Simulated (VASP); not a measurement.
# Cd2HgTe3 (P3m1) in VASP: notebook, part 2 of 2

VASP 6.6.1. The steps go on from the part before.

### Step 3. Single point, PBE

Input file INCAR:

```
SYSTEM = Cd2HgTe3
ALGO     = Normal         ! electronic algorithm
EDIFF    = 1E-6           ! SCF threshold, eV
ENCUT    = 500            ! plane-wave cutoff, eV
GGA      = PE             ! functional
GGA_COMPAT= .False.      
ISIF     = 2              ! what is computed and relaxed
ISMEAR   = 1              ! smearing method
LASPH    = .True.         ! aspherical terms in the spheres
LCHARG   = .True.         ! write CHGCAR
LELF     = .True.         ! ELF
LREAL    = .False.        ! projectors in reciprocal space
LVHAR    = .True.       
LWAVE    = .False.        ! write WAVECAR
NBANDS   = 36             ! bands
NELM     = 120            ! most SCF steps
PREC     = Accurate       ! precision mode
SIGMA    = 0.15           ! smearing width, eV
```

Input file KPOINTS:

```
k-points
0
Gamma
  12 12 4
  0 0 0
```

Input file POSCAR:

```
Cd2HgTe3
1.0
    4.6905746021      0.0000000000      0.0000000000
   -2.3452873010      4.0621567638      0.0000000000
    0.0000000000      0.0000000000     11.4735159757
Cd Hg Te
2 1 3
Direct
    0.0000000000      0.0000000000      0.0005440980
    0.6666666667      0.3333333333      0.3333694205
    0.3333333333      0.6666666667      0.6667297729
    0.0000000000      0.0000000000      0.7506537272
    0.3333333333      0.6666666667      0.4156462205
    0.6666666667      0.3333333333      0.0830577609
```

Potentials or basis: VASP PAW PBE potentials, release 64 (Cd, Hg, Te).

On the command line:

```console
$ cat potpaw_PBE.64/Cd/POTCAR potpaw_PBE.64/Hg/POTCAR potpaw_PBE.64/Te/POTCAR > POTCAR
$ mpirun -np 1 vasp_std > vasp.out
```

OUTCAR:

```text
SYSTEM = Cd2HgTe3
   EDIFF = 1E-6
   ENCUT = 500
   GGA = PE
   ISIF = 2
   ISMEAR = 1
   LASPH = .True.
   LREAL = .False.
   NELM = 120
   PREC = Accurate

 ion  position               nearest neighbor table
   1  0.000  0.000  0.001-   4 2.87   6 2.87   6 2.87   6 2.87
   2  0.667  0.333  0.333-   5 2.87   5 2.87   5 2.87   6 2.87
   3  0.333  0.667  0.667-   4 2.87   4 2.87   4 2.87   5 2.88
   4  0.000  0.000  0.751-   1 2.87   3 2.87   3 2.87   3 2.87
   5  0.333  0.667  0.416-   2 2.87   2 2.87   2 2.87   3 2.88
   6  0.667  0.333  0.083-   1 2.87   1 2.87   1 2.87   2 2.87

  LATTYP: Found a hexagonal cell.
 ALAT       =     4.6905746021
 C/A-ratio  =     2.4460789880

  Lattice vectors:

 A1 = (   4.6905746021,   0.0000000000,   0.0000000000)
 A2 = (  -2.3452873010,   4.0621567638,   0.0000000000)
 A3 = (   0.0000000000,   0.0000000000,  11.4735159757)

Analysis of symmetry for initial positions (statically):
=====================================================================
 Subroutine PRICEL returns:
 Original cell was already a primitive cell.

 Routine SETGRP: Setting up the symmetry group for a
 hexagonal supercell.

 Subroutine GETGRP returns: Found  6 space group operations
 (whereof  6 operations were pure point group operations)
 out of a pool of 24 trial point group operations.

The static configuration has the point symmetry C_3v.

Analysis of symmetry for dynamics (positions and initial velocities):
=====================================================================
 Subroutine PRICEL returns:
 Original cell was already a primitive cell.

 Routine SETGRP: Setting up the symmetry group for a
 hexagonal supercell.

 Subroutine GETGRP returns: Found  6 space group operations
[... 128 lines left out ...]
   IALGO  =     38    algorithm
   IMIX   =      4    mixing-type and parameters
     AMIX     =   0.40;   BMIX     =  1.00
     AMIX_MAG =   1.60;   BMIX_MAG =  1.00
  volume/ion in A,a.u.               =      36.44       245.88
  Fermi-wavevector in a.u.,A,eV,Ry     =   1.027179  1.941088 14.355475  1.055098
  Thomas-Fermi vector in A             =   2.161111
   LORBIT       =      0    0 simple, 1 ext, 2 COOP (PROOUT), +10 PAW based schemes
   GGA     = PE    functional components
   LHFCALC =     F    Hartree Fock is set to
   AEXX    =    0.0000 exact exchange contribution
   IVDW    =     0    specifies the selected vdW correction
   LEPSILON=     F    determine dielectric tensor
   LRPA    =     F    only Hartree local field effects (RPA)
 non-spin polarized calculation
 Methfessel and Paxton  Order N= 1 SIGMA  =   0.15
  energy-cutoff  :      500.00
  volume of cell :      218.61
 maximum number of plane-waves:      5592
 NGX is ok and might be reduce to    36

 number of electron      53.9999982 magnetization

 Free energy of the ion-electron system (eV)
  ---------------------------------------------------
  ext. energy  EPLUGINS =         0.00000000
  ---------------------------------------------------
  free energy    TOTEN  =       -13.26353741 eV

  energy without entropy =      -13.26462524  energy(sigma->0) =      -13.26390002

 E-fermi :   2.0041     XC(G=0):  -8.3235

 val. band max:        1.9744471320   @ k =   0.0000   0.0000   0.0000
 cond. band min:       2.6155810685   @ k =   0.0000   0.0000   0.2500
 fundamental gap:      0.6411339365
 Fermi energy:         2.0041052073

 k-point     1 :       0.0000    0.0000    0.0000
  band No.  band energies     occupation
      1      -9.1154      2.00000
      2      -8.8178      2.00000
      3      -8.7540      2.00000
      4      -6.2476      2.00000
      5      -6.2476      2.00000
      6      -6.2184      2.00000
[... 925 lines left out ...]
     35       7.2323      0.00000
     36       7.2408      0.00000

 [... further k-points ...]

------------------------ aborting loop because EDIFF is reached ----------------------------------------

  FORCE on cell =-STRESS in cart. coord.  units (eV):
  Direction    XX          YY          ZZ          XY          YZ          ZX
  --------------------------------------------------------------------------------------
  -------------------------------------------------------------------------------------
  Total        0.0939637      0.0939637      0.1021663      0.0000000     -0.0000000     -0.0000000
  in kB        0.6886388      0.6886388      0.7487536      0.0000000     -0.0000000     -0.0000000
  external PRESSURE =       0.7086771 kB  Pullay stress =       0.0000000 kB

 VOLUME and BASIS-vectors are now :
 -----------------------------------------------------------------------------
  energy-cutoff  :      500.00
  volume of cell :      218.61
      direct lattice vectors                 reciprocal lattice vectors
     4.690574602  0.000000000  0.000000000     0.213193496  0.123087323  0.000000000
    -2.345287301  4.062156764  0.000000000     0.000000000  0.246174645  0.000000000
     0.000000000  0.000000000 11.473515976     0.000000000  0.000000000  0.087157241

 POSITION                                       TOTAL-FORCE (eV/Angst)
 -----------------------------------------------------------------------------------
      0.00000      0.00000      0.00624        -0.000000      0.000000      0.001064
      2.34529      1.35405      3.82492         0.000000     -0.000000      0.000348
     -0.00000      2.70810      7.64973        -0.000000      0.000000     -0.002988
      0.00000      0.00000      8.61264        -0.000000      0.000000     -0.002263
     -0.00000      2.70810      4.76892         0.000000     -0.000000      0.004120
      2.34529      1.35405      0.95296        -0.000000      0.000000     -0.000281
 -----------------------------------------------------------------------------------
    total drift:                               -0.000000      0.000000      0.000442

  FREE ENERGIE OF THE ION-ELECTRON SYSTEM (eV)
  ---------------------------------------------------
  free  energy   TOTEN  =       -13.2635374100 eV

  energy  without entropy=      -13.2646252402  energy(sigma->0) =      -13.26390002
```

OSZICAR:

```text
N       E                     dE             d eps       ncg     rms          rms(c)
DAV:   1     0.341057162590E+03    0.34106E+03   -0.23358E+04  4968   0.125E+03
DAV:   2     0.566589367089E+01   -0.33539E+03   -0.32556E+03  5412   0.300E+02
DAV:   3    -0.136464524630E+02   -0.19312E+02   -0.19196E+02  5896   0.717E+01
DAV:   4    -0.139287047657E+02   -0.28225E+00   -0.28198E+00  6144   0.755E+00
DAV:   5    -0.139325221426E+02   -0.38174E-02   -0.38172E-02  5964   0.936E-01    0.933E+00
DAV:   6    -0.132863400862E+02    0.64618E+00   -0.14335E+00  5272   0.989E+00    0.762E+00
DAV:   7    -0.132653708241E+02    0.20969E-01   -0.58728E-01  5488   0.319E+00    0.270E+00
DAV:   8    -0.132630192969E+02    0.23515E-02   -0.55945E-02  5360   0.193E+00    0.986E-01
DAV:   9    -0.132636476349E+02   -0.62834E-03   -0.63675E-03  5668   0.616E-01    0.286E-01
DAV:  10    -0.132634580916E+02    0.18954E-03   -0.12673E-03  5408   0.266E-01    0.887E-02
DAV:  11    -0.132635106284E+02   -0.52537E-04   -0.37554E-04  5620   0.109E-01    0.335E-02
DAV:  12    -0.132635211159E+02   -0.10487E-04   -0.28505E-05  5892   0.314E-02    0.198E-02
DAV:  13    -0.132635301362E+02   -0.90203E-05   -0.66868E-06  5352   0.154E-02    0.963E-03
DAV:  14    -0.132635370977E+02   -0.69615E-05   -0.93212E-06  5120   0.118E-02    0.229E-03
DAV:  15    -0.132635374100E+02   -0.31231E-06   -0.20988E-07  4324   0.238E-03
   1 F= -.13263537E+02 E0= -.13263900E+02  d E =0.108783E-02
```

Run time: 15 min. Hardware: 1 thread of Oxide Virtual Turin-like, shared host; peak memory 0.62 GiB.

What came out:

```
Free energy            : -13.2635 eV
Pressure               : 0.1 GPa
Largest force          : 0.004 eV/Å
Band gap on the k mesh : zero (filled and empty bands touch)
```

Forces on the atoms (eV/Å):
```
Cd   0.000  0.000  0.001
Cd   0.000  0.000  0.000
Hg   0.000  0.000 -0.003
Te   0.000  0.000 -0.002
Te   0.000  0.000  0.004
Te   0.000  0.000  0.000
```

Caveat: semilocal functionals underestimate gaps, and a narrow one can read as zero; spin-orbit coupling is left out, which moves the levels of the heavy elements.

The gap in the log of VASP goes by the Fermi energy; the results here count the filled bands.